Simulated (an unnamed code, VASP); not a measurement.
## Two plane-wave programs on Ir

The input INCAR:

```
ALGO = Fast
EDIFF = 1E-6
ENCUT = 520
GGA = PE
ISIF = 2
ISMEAR = 0
LASPH = True
LCHARG = False
LREAL = False
LWAVE = False
NBANDS = 16
NELM = 80
PREC = Accurate
SIGMA = 0.15
```

KPOINTS

```
k-points
0
Gamma
  12 12 14
```

POSCAR

```
Ir
1.0
    0.0000000000     -1.9353284930     -1.9353284930
   -1.9353284930      0.0000000000     -1.9353284930
    1.9353284930      1.9353284930     -3.8706569859
Ir
2
Direct
    0.5134794950      0.5342815065      0.4992559205
   -0.0134794950     -0.0342815065      0.0007440795
```

Input for the unnamed code:

```yaml
crystal:
  lattice:
    - [0.0, -1.935328493, -1.935328493]
    - [-1.935328493, 0.0, -1.935328493]
    - [1.935328493, 1.935328493, -3.8706569859]
  atoms:
    - { symbol: Ir, position: [0.513479495, 0.5342815065, 0.4992559205] }
    - { symbol: Ir, position: [-0.013479495, -0.0342815065, 0.0007440795] }
basis:
  ecutwfc: 420
kpoints:
  mp_grid: { grid: [12, 12, 14] }
hamiltonian:
  xc: pbe
scf:
  occupations: { method: gaussian, width: 0.15 }
output:
  forces: true
  stress: true
  eigenvalues: true
```

Change from the starting cell: all atoms moved at random, sigma 0.05 Å a component.

Alike in both runs: task single point; functional PBE; k mesh 12 × 12 × 14; occupations gaussian, width 0.15 eV; no spin polarisation.

```csv
,VASP,unnamed code
version,VASP 6.6.1,unnamed code
potentials or method,"VASP PAW PBE potentials, release 64 (Ir)","scalar-relativistic, plane waves, PAW"
plane-wave cutoff (eV),520,420
valence electrons in the cell,18,34
```

The unnamed code gave:

| Quantity | Value |
| --- | --- |
| gap on the k mesh at the Fermi level (eV) | none |
| pressure (GPa) | 2.0 |
| traceless stress, the component that is largest in VASP (GPa) | 3.10 |
| rms of the force components (eV/Å) | 0.585 |

Task: Which values does VASP return?

Result: gap on the k mesh at the Fermi level (eV): none; pressure (GPa): 2.5; traceless stress, the component that is largest in VASP (GPa): 3.11; rms of the force components (eV/Å): 0.584.

Atom by atom the forces differ by 0.002 eV/Å (rms over components). A gap of «none» marks a metal or a gap that the smearing closes. VASP's potentials hold 18 valence electrons a cell and the unnamed code's 34, so a difference there can come from the potentials and not from the codes.

Neither program's run includes spin-orbit coupling.

Time and hardware:

- unnamed code: 63 s of wall time on 1 thread of an Intel Xeon at 2.5 GHz (Skylake/Cascade Lake), started by `dft run input.yaml --threads 1 --pin off --max-ram 2560MiB --backend cpu --events-out ev --progress --plain --runs-dir out`.

Each run was timed once on a shared host, so it is rough. A time includes anything else that the run computed. The unnamed code was a development build. These times show the scale of the cost.
